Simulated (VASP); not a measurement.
Wanted: the native input for a VASP 6.6.1 run.

```
Task                   : single point
Functional             : r2SCAN
Potentials or basis    : VASP PAW PBE potentials, release 64 (S, Mo_sv, Se)
Cutoff                 : 440 eV
k mesh                 : 12 × 12 × 1
Occupations            : gaussian, width 0.04 eV
Spin                   : no spin polarisation
Dipole correction      : yes
Further INCAR settings : ALGO = Normal; EDIFF = 1e-06; NBANDS = 20
```

System: MoSeS, a slab with vacuum.

```
CELL_PARAMETERS angstrom
3.21662 0.00000 0.00000
-1.60831 2.78568 0.00000
0.00000 0.00000 24.72000
ATOMIC_POSITIONS crystal
S 0.33333 0.66667 0.56611
Mo 0.66667 0.33333 0.62802
Se 0.33333 0.66667 0.69672
```

These files were run (other wordings do the same):

POSCAR

```
MoSeS
1.0
    3.2166219968      0.0000000000      0.0000000000
   -1.6083109984      2.7856763636      0.0000000000
    0.0000000000      0.0000000000     24.7200000000
S Mo Se
1 1 1
Direct
    0.3333333333      0.6666666667      0.5661058626
    0.6666666667      0.3333333333      0.6280226442
    0.3333333333      0.6666666667      0.6967236037
```

INCAR.step1

```
SYSTEM = MoSeS
PREC     = Accurate       ! precision mode
ENCUT    = 440            ! plane-wave cutoff, eV
ISMEAR   = 0              ! smearing method
SIGMA    = 0.04           ! smearing width, eV
LREAL    = .FALSE.        ! projectors in reciprocal space
LASPH    = .TRUE.         ! aspherical terms in the spheres
NELM     = 120            ! most SCF steps
LDIPOL   = .TRUE.       
IDIPOL   = 3            
DIPOL    = 0.5 0.5 0.630
NBANDS   = 20             ! bands
GGA      = PE             ! functional
ALGO     = Normal         ! electronic algorithm
EDIFF    = 1E-5           ! SCF threshold, eV
LWAVE    = .TRUE.         ! write WAVECAR
LCHARG   = .FALSE.        ! write CHGCAR
GGA_COMPAT= .FALSE.      
NELMDL   = -8
```

INCAR.step2

```
SYSTEM = MoSeS
PREC     = Accurate       ! precision mode
ENCUT    = 440            ! plane-wave cutoff, eV
EDIFF    = 1E-6           ! SCF threshold, eV
ISMEAR   = 0              ! smearing method
SIGMA    = 0.04           ! smearing width, eV
LREAL    = .FALSE.        ! projectors in reciprocal space
LASPH    = .TRUE.         ! aspherical terms in the spheres
NELM     = 120            ! most SCF steps
ALGO     = Normal         ! electronic algorithm
ISIF     = 2              ! what is computed and relaxed
LWAVE    = .FALSE.        ! write WAVECAR
LCHARG   = .FALSE.        ! write CHGCAR
LDIPOL   = .TRUE.       
IDIPOL   = 3            
DIPOL    = 0.5 0.5 0.630
METAGGA  = R2SCAN         ! meta-GGA
LMIXTAU  = .TRUE.       
NBANDS   = 20             ! bands
ISTART   = 1            
GGA_COMPAT= .FALSE.
```

KPOINTS

```
regular mesh
0
G
  12 12 1
  0 0 0
```

Potentials or basis: VASP PAW PBE potentials, release 64 (S, Mo_sv, Se).

Run with:

```sh
$ cat potpaw_PBE.64/S/POTCAR potpaw_PBE.64/Mo_sv/POTCAR potpaw_PBE.64/Se/POTCAR > POTCAR
$ cp INCAR.step1 INCAR
$ mpirun -np 1 vasp_std > vasp.out
$ cp INCAR.step2 INCAR
$ mpirun -np 1 vasp_std > vasp.out
```

Results of the run:

- Largest force: 0.055 eV/Å
- Band gap on the k mesh: 1.77 eV

Caveat: the PAW data sets were made with another functional, which shifts forces and pressure a little.

It took 6.6 min on 1 thread of Intel Xeon 8481C, on a shared host, peak memory 0.39 GiB.
